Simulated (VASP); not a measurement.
# Ni (Fm-3m) in VASP: single point with LDA

Aim: the single point of Ni with LDA.

All numbers are computed with VASP 6.6.1; they aren't measurements. Logs are shortened: lines on timing, memory, paths and dates and some standing lists are left out, and cuts for length are marked.

## (1) The cell of the first run

Symmetry: Fm-3m, No. 225, cubic system. The conventional cell has a = 3.424 Å, b = 3.424 Å, c = 3.424 Å, α = 90.00°, β = 90.00°, γ = 90.00°. Within 3.2 Å of Ni (site symmetry m-3m) lie 12 Ni at 2.42 Å.

## (2) Single point, LDA, collinear spin, ferromagnetic start

INCAR reads:

```
SYSTEM = Ni
PREC = Accurate
ENCUT = 600
EDIFF = 1E-6
ISMEAR = -1
SIGMA = 0.05
LREAL = .FALSE.
LASPH = .TRUE.
NELM = 200
ALGO = Normal
ISIF = 2
LWAVE = .FALSE.
LCHARG = .FALSE.
ISPIN = 2
MAGMOM = 0.7
LORBIT = 11
LMAXMIX = 4
GGA = CA
NBANDS = 15
GGA_COMPAT = .FALSE.
```

KPOINTS reads:

```
regular mesh
0
G
  20 20 20
  0 0 0
```

POSCAR reads:

```
Ni
1.0
    0.0000000000      1.7120397310      1.7120397310
    1.7120397310      0.0000000000      1.7120397310
    1.7120397310      1.7120397310      0.0000000000
Ni
1
Direct
    0.0000000000      0.0000000000      0.0000000000
```

Potentials or basis: VASP PAW LDA potentials, release 64 (Ni).

Started as:

```sh
> cat potpaw_LDA.64/Ni/POTCAR > POTCAR
> mpirun -np 1 vasp_std > vasp.out
```

OUTCAR:

```text
SYSTEM = Ni
   PREC = Accurate
   ENCUT = 600
   EDIFF = 1E-6
   ISMEAR = -1
   LREAL = .FALSE.
   LASPH = .TRUE.
   NELM = 200
   ISIF = 2
   ISPIN = 2
   LORBIT = 11
   GGA = CA

 ion  position               nearest neighbor table
   1  0.000  0.000  0.000-

  LATTYP: Found a face centered cubic cell.
 ALAT       =     3.4240794620

  Lattice vectors:

 A1 = (   0.0000000000,   1.7120397310,   1.7120397310)
 A2 = (   1.7120397310,   0.0000000000,   1.7120397310)
 A3 = (   1.7120397310,   1.7120397310,   0.0000000000)

Analysis of symmetry for initial positions (statically):
=====================================================================
 Subroutine PRICEL returns:
 Original cell was already a primitive cell.

 Routine SETGRP: Setting up the symmetry group for a
 face centered cubic supercell.

 Subroutine GETGRP returns: Found 48 space group operations
 (whereof 48 operations were pure point group operations)
 out of a pool of 48 trial point group operations.

The static configuration has the point symmetry O_h .

Analysis of symmetry for dynamics (positions and initial velocities):
=====================================================================
 Subroutine PRICEL returns:
 Original cell was already a primitive cell.

 Routine SETGRP: Setting up the symmetry group for a
 face centered cubic supercell.

 Subroutine GETGRP returns: Found 48 space group operations
 (whereof 48 operations were pure point group operations)
 out of a pool of 48 trial point group operations.

The dynamic configuration has the point symmetry O_h .

Analysis of structural, dynamic, and magnetic symmetry:
=====================================================================
 Subroutine PRICEL returns:
 Original cell was already a primitive cell.

 Routine SETGRP: Setting up the symmetry group for a
 face centered cubic supercell.

 Subroutine GETGRP returns: Found 48 space group operations
 (whereof 48 operations were pure point group operations)
 out of a pool of 48 trial point group operations.

The overall configuration has the point symmetry O_h .

 Subroutine INISYM returns: Found 48 space group operations
 (whereof 48 operations are pure point group operations),
 and found     1 'primitive' translations

----------------------------------------------------------------------------------------

                                     Primitive cell

  volume of cell :      10.0363

  direct lattice vectors                    reciprocal lattice vectors
     0.000000000  1.712039731  1.712039731    -0.292049297  0.292049297  0.292049297
     1.712039731  0.000000000  1.712039731     0.292049297 -0.292049297  0.292049297
     1.712039731  1.712039731  0.000000000     0.292049297  0.292049297 -0.292049297
[... 118 lines left out ...]

 number of electron      10.0000000 magnetization       0.7000000

 number of electron       9.9999993 magnetization       0.5940652

 Free energy of the ion-electron system (eV)
  ---------------------------------------------------
  ext. energy  EPLUGINS =         0.00000000
  ---------------------------------------------------
  free energy    TOTEN  =        -6.58573945 eV

  energy without entropy =       -6.57157149  energy(sigma->0) =       -6.57865547

 E-fermi :  10.2221     XC(G=0): -14.0977

 val. band max:       10.2209665536   @ k =   0.4500   0.1500   0.0500
 cond. band min:      10.2263481272   @ k =   0.5000   0.3500   0.1000
 fundamental gap:      0.0053815736
 Fermi energy:        10.2220658581

 spin component 1

 k-point     1 :       0.0000    0.0000    0.0000
  band No.  band energies     occupation
      1       0.6687      1.00000
      2       7.6619      1.00000
      3       7.6619      1.00000
      4       7.6619      1.00000
      5       8.9550      1.00000
      6       8.9550      1.00000
      7      34.6811      0.00000
      8      39.0821      0.00000
      9      39.0821      0.00000
     10      39.0821      0.00000
     11      42.3451      0.00000
     12      42.3451      0.00000
     13      42.3451      0.00000
     14      45.3113      0.00000
[... 403 lines left out ...]
      4       7.9064      1.00000
      5       9.3637      1.00000
      6       9.7513      0.99992
      7      20.0805      0.00000
      8      32.8386      0.00000
      9      35.4097      0.00000
     10      37.5655      0.00000
     11      39.5130      0.00000
     12      41.4224      0.00000
     13      46.0180      0.00000
     14      52.9299      0.00000
     15      54.0167      0.00000

 [... further k-points ...]

 spin component 2

 k-point     1 :       0.0000    0.0000    0.0000
  band No.  band energies     occupation
      1       0.7161      1.00000
      2       8.2684      1.00000
      3       8.2684      1.00000
      4       8.2684      1.00000
      5       9.5164      1.00000
      6       9.5164      1.00000
      7      34.6717      0.00000
      8      39.1310      0.00000
      9      39.1310      0.00000
     10      39.1310      0.00000
     11      42.5167      0.00000
     12      42.5167      0.00000
     13      42.5167      0.00000
     14      45.2947      0.00000
[... 403 lines left out ...]
      4       8.3475      1.00000
      5       9.9905      0.99035
      6      10.3538      0.06688
      7      20.3423      0.00000
      8      32.8902      0.00000
      9      35.4928      0.00000
     10      37.6997      0.00000
     11      39.6377      0.00000
     12      41.5288      0.00000
     13      46.1543      0.00000
     14      53.0568      0.00000
     15      54.5983      0.00000

 [... further k-points ...]
[... 5 lines left out ...]
  --------------------------------------------------------------------------------------
  -------------------------------------------------------------------------------------
  Total       -0.0156928     -0.0156928     -0.0156928     -0.0000000      0.0000000     -0.0000000
  in kB       -2.5051805     -2.5051805     -2.5051805     -0.0000000      0.0000000     -0.0000000
  external PRESSURE =      -2.5051805 kB  Pullay stress =       0.0000000 kB

 VOLUME and BASIS-vectors are now :
 -----------------------------------------------------------------------------
  energy-cutoff  :      600.00
  volume of cell :       10.04
      direct lattice vectors                 reciprocal lattice vectors
     0.000000000  1.712039731  1.712039731    -0.292049297  0.292049297  0.292049297
     1.712039731  0.000000000  1.712039731     0.292049297 -0.292049297  0.292049297
     1.712039731  1.712039731  0.000000000     0.292049297  0.292049297 -0.292049297

 POSITION                                       TOTAL-FORCE (eV/Angst)
 -----------------------------------------------------------------------------------
      0.00000      0.00000      0.00000         0.000000      0.000000      0.000000
 -----------------------------------------------------------------------------------
    total drift:                                0.000000      0.000000      0.000000

  FREE ENERGIE OF THE ION-ELECTRON SYSTEM (eV)
  ---------------------------------------------------
  free  energy   TOTEN  =        -6.5857394513 eV

  energy  without entropy=       -6.5715714939  energy(sigma->0) =       -6.57865547

 total charge

# of ion       s       p       d       tot
------------------------------------------
    1        0.535   0.572   8.367   9.474

 magnetization (x)

# of ion       s       p       d       tot
------------------------------------------
    1       -0.005  -0.018   0.617   0.594
```

stdout:

```text
POSCAR found type information on POSCAR Ni
 POSCAR found :  1 types and       1 ions
 scaLAPACK will be used
 LDA part: xc-table for (Slater(with rela. corr.)+CA(PZ))
 , standard interpolation
 POSCAR, INCAR and KPOINTS ok, starting setup
 FFT: planning ... GRIDC
 FFT: planning ... GRID_SOFT
 FFT: planning ... GRID
 WAVECAR not read
 entering main loop
```

Run time: 99 s. Hardware: 1 thread of Intel Xeon (Emerald Rapids), shared host; peak memory 0.18 GiB.

Results:

```
Free energy                                           : -6.5857 eV
Pressure                                              : -0.3 GPa
Net moment                                            : 0.59 μB per cell
Site moments                                          : Ni +0.59 μB
Valence electrons inside the program's atomic spheres : Ni 9.47
```

Levels at points of the mesh, in eV from the Fermi level:
Spin up:
```tsv
k point	band 3	band 4	band 5	band 6	band 7	band 8
(0.00, 0.00, 0.00)	-2.56	-2.56	-1.27	-1.27	24.46	28.86
(0.50, 0.00, 0.00)	-2.57	-0.48	-0.48	-0.40	6.32	22.94
(0.50, 0.50, 0.00)	-0.46	-0.31	-0.31	2.51	10.03	15.54
```
Spin down:
| k point | band 1 | band 2 | band 3 | band 4 | band 5 | band 6 | band 7 | band 8 | band 9 | band 10 |
| --- | --- | --- | --- | --- | --- | --- | --- | --- | --- | --- |
| (0.00, 0.00, 0.00) | -9.51 | -1.95 | -1.95 | -1.95 | -0.71 | -0.71 | 24.45 | 28.91 | 28.91 | 28.91 |
| (0.50, 0.00, 0.00) | -4.87 | -2.03 | -2.03 | -0.36 | 0.16 | 0.16 | 6.71 | 22.92 | 26.12 | 26.12 |
| (0.50, 0.50, 0.00) | -4.77 | -4.07 | 0.13 | 0.39 | 0.39 | 2.57 | 10.31 | 15.62 | 15.62 | 21.11 |
